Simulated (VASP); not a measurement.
# Ag in VASP: single point with PBE

Aim: the single point of Ag with PBE.

All numbers are computed with VASP 6.6.1; they aren't measurements. Logs are shortened: lines on timing, memory, paths and dates and some standing lists are left out, and cuts for length are marked.

## Step 1: The cell of the first run

The cell holds a slab with vacuum, 3 atoms: a = 2.909 Å, b = 2.909 Å, c = 28.990 Å, α = 90.00°, β = 90.00°, γ = 120.00°.

## Step 2: Single point, PBE

Contents of INCAR:

```
PREC = Accurate ; ENCUT = 400
EDIFF = 1E-6 ; ISMEAR = 1
SIGMA = 0.1 ; LREAL = F
LASPH = T ; NELM = 120
ALGO = Normal ; ISIF = 2
LWAVE = F ; LCHARG = F
LDIPOL = T ; IDIPOL = 3
DIPOL = 0.5 0.5 0.324 ; GGA = PE
NBANDS = 24 ; GGA_COMPAT = F
NELMDL = -8
```

Contents of KPOINTS:

```
regular mesh
0
Gamma
  15 15 1
```

Contents of POSCAR:

```
Ag
1.0
    2.9094746971      0.0000000000      0.0000000000
   -1.4547373485      2.5196789993      0.0000000000
    0.0000000000      0.0000000000     28.9896061560
Ag
3
Direct
    0.0000000000      0.0000000000      0.2414658537
    0.6666666667      0.3333333333      0.3240259012
    0.3333333333      0.6666666667      0.4065700218
```

Potentials or basis: VASP PAW PBE potentials, release 64 (Ag).

Started as:

```bash
$ cat potpaw_PBE.64/Ag/POTCAR > POTCAR
$ mpirun -np 1 vasp_std > vasp.out
```

OUTCAR:

```text
PREC = Accurate
   ENCUT = 400
   EDIFF = 1E-6
   ISMEAR = 1
   LREAL = F
   LASPH = T
   NELM = 120
   ISIF = 2
   GGA = PE
   NELMDL = -8

 ion  position               nearest neighbor table
   1  0.000  0.000  0.241-   2 2.92   2 2.92   2 2.92
   2  0.667  0.333  0.324-   3 2.92   3 2.92   3 2.92   1 2.92   1 2.92   1 2.92
   3  0.333  0.667  0.407-   2 2.92   2 2.92   2 2.92

  LATTYP: Found a hexagonal cell.
 ALAT       =     2.9094746971
 C/A-ratio  =     9.9638626123

  Lattice vectors:

 A1 = (   2.9094746971,   0.0000000000,   0.0000000000)
 A2 = (  -1.4547373485,   2.5196789993,   0.0000000000)
 A3 = (   0.0000000000,   0.0000000000,  28.9896061560)

Analysis of symmetry for initial positions (statically):
=====================================================================
 Subroutine PRICEL returns:
 Original cell was already a primitive cell.

 Routine SETGRP: Setting up the symmetry group for a
 hexagonal supercell.

 Subroutine GETGRP returns: Found  6 space group operations
 (whereof  6 operations were pure point group operations)
 out of a pool of 24 trial point group operations.

The static configuration has the point symmetry C_3v.

Analysis of symmetry for dynamics (positions and initial velocities):
=====================================================================
 Subroutine PRICEL returns:
 Original cell was already a primitive cell.

 Routine SETGRP: Setting up the symmetry group for a
 hexagonal supercell.

 Subroutine GETGRP returns: Found  6 space group operations
 (whereof  6 operations were pure point group operations)
 out of a pool of 24 trial point group operations.

The dynamic configuration has the point symmetry C_3v.

 Subroutine INISYM returns: Found  6 space group operations
 (whereof  6 operations are pure point group operations),
 and found     1 'primitive' translations

----------------------------------------------------------------------------------------

                                     Primitive cell

  volume of cell :     212.5211

  direct lattice vectors                    reciprocal lattice vectors
     2.909474697  0.000000000  0.000000000     0.343704656  0.198437976  0.000000000
    -1.454737348  2.519678999  0.000000000     0.000000000  0.396875951  0.000000000
     0.000000000  0.000000000 28.989606156     0.000000000  0.000000000  0.034495122

  length of vectors
     2.909474697  2.909474697 28.989606156     0.396875951  0.396875951  0.034495122

  position of ions in fractional coordinates (direct lattice)
     0.000000000  0.000000000  0.241465854
     0.666666667  0.333333333  0.324025901
     0.333333333  0.666666667  0.406570022

  ion indices of the primitive-cell ions
   primitive index   ion index
                 1           1
                 2           2
                 3           3

----------------------------------------------------------------------------------------

 KPOINTS: regular mesh

Automatic generation of k-mesh.
 Grid dimensions read from file:
 generate k-points for:   15   15    1

 Generating k-lattice:

  Cartesian coordinates                     Fractional coordinates (reciprocal lattice)
     0.022913644  0.013229198  0.000000000     0.066666667  0.000000000  0.000000000
     0.000000000  0.026458397  0.000000000     0.000000000  0.066666667  0.000000000
     0.000000000  0.000000000  0.034495122     0.000000000  0.000000000  1.000000000

  Length of vectors
     0.026458397  0.026458397  0.034495122

  Shift w.r.t. Gamma in fractional coordinates (k-lattice)
     0.000000000  0.000000000  0.000000000

 Subroutine IBZKPT returns following result:
 ===========================================

 Found     27 irreducible k-points:

 Following reciprocal coordinates:
            Coordinates               Weight
  0.000000  0.000000  0.000000      1.000000
  0.066667  0.000000  0.000000      6.000000
  0.133333  0.000000  0.000000      6.000000
  0.200000 -0.000000  0.000000      6.000000
  0.266667  0.000000  0.000000      6.000000
  0.333333 -0.000000  0.000000      6.000000
[... 16 lines left out ...]
  0.333333  0.200000  0.000000     12.000000
  0.400000  0.200000  0.000000      6.000000
 [... further k-points ...]
   k-points           NKPTS =     27   k-points in BZ     NKDIM =     27   number of bands    NBANDS=     24
   number of dos      NEDOS =    301   number of ions     NIONS =      3
   total plane-waves  NPLWV =  76800
   dimension x,y,z NGX =    20 NGY =   20 NGZ =  192
   dimension x,y,z NGXF=    40 NGYF=   40 NGZF=  384
   ions per type =               3
   NGX,Y,Z   is equivalent  to a cutoff of  11.43, 11.43, 11.01 a.u.
   NGXF,Y,Z  is equivalent  to a cutoff of  22.86, 22.86, 22.02 a.u.
 SYSTEM =  unknown system
   PREC   = accura    normal or accurate (medium, high low for compatibility)
   ISTART =      0    job   : 0-new  1-cont  2-samecut
   ICHARG =      2    charge: 1-file 2-atom 10-const
   ISPIN  =      1    spin polarized calculation?
   LNONCOLLINEAR =      F non collinear calculations
   LSORBIT =      F    spin-orbit coupling
   LASPH  =      T    aspherical Exc in radial PAW
   ENCUT  =  400.0 eV  29.40 Ry    5.42 a.u.   4.74  4.74 47.27*2*pi/ulx,y,z
   NELM   =    120;   NELMIN=  2; NELMDL= -8     # of ELM steps
   EDIFF  = 0.1E-05   stopping-criterion for ELM
   LREAL  =      F    real-space projection
   EDIFFG = 0.1E-04   stopping-criterion for IOM
   NSW    =      0    number of steps for IOM
   IBRION =     -1    ionic relax: 0-MD 1-quasi-New 2-CG
   NFREE  =      0    steps in history (QN), initial steepest desc. (CG)
   ISIF   =      2    stress and relaxation
   ISYM   =      2    0-nonsym 1-usesym 2-fastsym
   POTIM  = 0.5000    time-step for ionic-motion
   TEBEG  =    0.0;   TEEND  =   0.0 temperature during run
   PSTRESS=    0.0 pullay stress
   NELECT =      33.0000    total number of electrons
   NUPDOWN=      -1.0000    fix difference up-down
   EMIN   =  10.00;   EMAX   =-10.00  energy-range for DOS
   EFERMI =   0.00;   METHOD = LEGACY
   ISMEAR =     1;   SIGMA  =   0.10  broadening in eV -4-tet -1-fermi 0-gaus
   EFERMI_NEDOS =   21; number of points for ismear=-14 and -15
   IALGO  =     38    algorithm
   IMIX   =      4    mixing-type and parameters
     AMIX     =   0.40;   BMIX     =  1.00
     AMIX_MAG =   1.60;   BMIX_MAG =  1.00
  volume/ion in A,a.u.               =      70.84       478.05
  Fermi-wavevector in a.u.,A,eV,Ry     =   0.879925  1.662816 10.534545  0.774267
  Thomas-Fermi vector in A             =   2.000215
   LORBIT       =      0    0 simple, 1 ext, 2 COOP (PROOUT), +10 PAW based schemes
   GGA     = PE    functional components
   LHFCALC =     F    Hartree Fock is set to
   AEXX    =    0.0000 exact exchange contribution
   IVDW    =     0    specifies the selected vdW correction
   LEPSILON=     F    determine dielectric tensor
   LRPA    =     F    only Hartree local field effects (RPA)
 non-spin polarized calculation
 Methfessel and Paxton  Order N= 1 SIGMA  =   0.10
  energy-cutoff  :      400.00
  volume of cell :      212.52
 maximum number of plane-waves:      3887
 NGX is ok and might be reduce to    20

 dipolmoment           0.000000      0.000000      0.000001 electrons x Angstroem

 number of electron      33.0000002 magnetization

 dipolmoment           0.000000      0.000000     -0.000005 electrons x Angstroem

 Free energy of the ion-electron system (eV)
  ---------------------------------------------------
  ext. energy  EPLUGINS =         0.00000000
  ---------------------------------------------------
  free energy    TOTEN  =        -7.50012151 eV

  energy without entropy =       -7.49980430  energy(sigma->0) =       -7.50001577

 E-fermi :  -1.3053     XC(G=0):  -3.5740

 val. band max:       -1.3235492708   @ k =   0.1333   0.1333   0.0000
 cond. band min:      -1.2335238367   @ k =   0.2000   0.0667   0.0000
 fundamental gap:      0.0900254341
 Fermi energy:        -1.3053282582

 k-point     1 :       0.0000    0.0000    0.0000
  band No.  band energies     occupation
      1      -8.3564      2.00000
      2      -7.4248      2.00000
      3      -7.3068      2.00000
      4      -6.0743      2.00000
      5      -6.0230      2.00000
      6      -6.0230      2.00000
[... 16 lines left out ...]
     23       3.8689      0.00000
     24       4.2145      0.00000

 k-point     2 :       0.0667    0.0000    0.0000
  band No.  band energies     occupation
      1      -8.2375      2.00000
      2      -7.3459      2.00000
      3      -7.2018      2.00000
      4      -6.0691      2.00000
      5      -6.0660      2.00000
      6      -5.9646      2.00000
[... 16 lines left out ...]
     23       3.9759      0.00000
     24       4.3103      0.00000

 k-point     3 :       0.1333    0.0000    0.0000
  band No.  band energies     occupation
      1      -7.9041      2.00000
      2      -7.1430      2.00000
      3      -6.9265      2.00000
      4      -6.1783      2.00000
      5      -6.1100      2.00000
      6      -6.0212      2.00000
[... 16 lines left out ...]
     23       4.2968      0.00000
     24       4.5996      0.00000
[... 514 lines left out ...]
 k-point    23 :       0.3333    0.2000    0.0000
  band No.  band energies     occupation
      1      -6.9726      2.00000
      2      -6.8472      2.00000
      3      -6.7959      2.00000
      4      -6.4373      2.00000
      5      -6.2704      2.00000
      6      -5.9795      2.00000
[... 16 lines left out ...]
     23       7.0180      0.00000
     24       7.4549      0.00000

 k-point    24 :       0.4000    0.2000    0.0000
  band No.  band energies     occupation
      1      -6.9984      2.00000
      2      -6.8760      2.00000
      3      -6.7966      2.00000
      4      -6.4686      2.00000
      5      -6.2939      2.00000
      6      -5.9452      2.00000
[... 16 lines left out ...]
     23       7.2123      0.00000
     24       7.5812      0.00000

 [... further k-points ...]

------------------------ aborting loop because EDIFF is reached ----------------------------------------

 vacuum level on the upper side and lower side of the slab       (xc-potential included)        -0.009        -0.009

  FORCE on cell =-STRESS in cart. coord.  units (eV):
  Direction    XX          YY          ZZ          XY          YZ          ZX
  --------------------------------------------------------------------------------------
  -------------------------------------------------------------------------------------
  Total       -0.7126892     -0.7126892     -0.1716015     -0.0000000      0.0000000      0.0000000
  in kB       -5.3728983     -5.3728983     -1.2936878     -0.0000000      0.0000000      0.0000000
  external PRESSURE =      -4.0131614 kB  Pullay stress =       0.0000000 kB

 VOLUME and BASIS-vectors are now :
 -----------------------------------------------------------------------------
  energy-cutoff  :      400.00
  volume of cell :      212.52
      direct lattice vectors                 reciprocal lattice vectors
     2.909474697  0.000000000  0.000000000     0.343704656  0.198437976  0.000000000
    -1.454737348  2.519678999  0.000000000     0.000000000  0.396875951  0.000000000
     0.000000000  0.000000000 28.989606156     0.000000000  0.000000000  0.034495122

 POSITION                                       TOTAL-FORCE (eV/Angst)
 -----------------------------------------------------------------------------------
      0.00000      0.00000      7.00000        -0.000000     -0.000000      0.005876
      1.45474      0.83989      9.39338         0.000000      0.000000     -0.001073
     -0.00000      1.67979     11.78630        -0.000000      0.000000     -0.004803
 -----------------------------------------------------------------------------------
    total drift:                                0.000000      0.000000      0.000757

  FREE ENERGIE OF THE ION-ELECTRON SYSTEM (eV)
  ---------------------------------------------------
  free  energy   TOTEN  =        -7.5001215073 eV

  energy  without entropy=       -7.4998042987  energy(sigma->0) =       -7.50001577

 vacuum level on the upper side and lower side of the slab         3.118         3.117
```

Run time: 5.3 min. Hardware: 1 thread of Intel Xeon 8481C, shared host; peak memory 0.27 GiB.

Results:

| Property | Result |
| --- | --- |
| Free energy | -7.5001 eV |
| Largest force | 0.006 eV/Å |
| Band gap on the k mesh | zero (an odd number of electrons rules out a gap without spin polarisation) |

Forces on the atoms (eV/Å):
```
Ag   0.000  0.000  0.006
Ag   0.000  0.000 -0.001
Ag   0.000  0.000 -0.005
```

The gap in the log of VASP goes by the Fermi energy; the results here count the filled bands.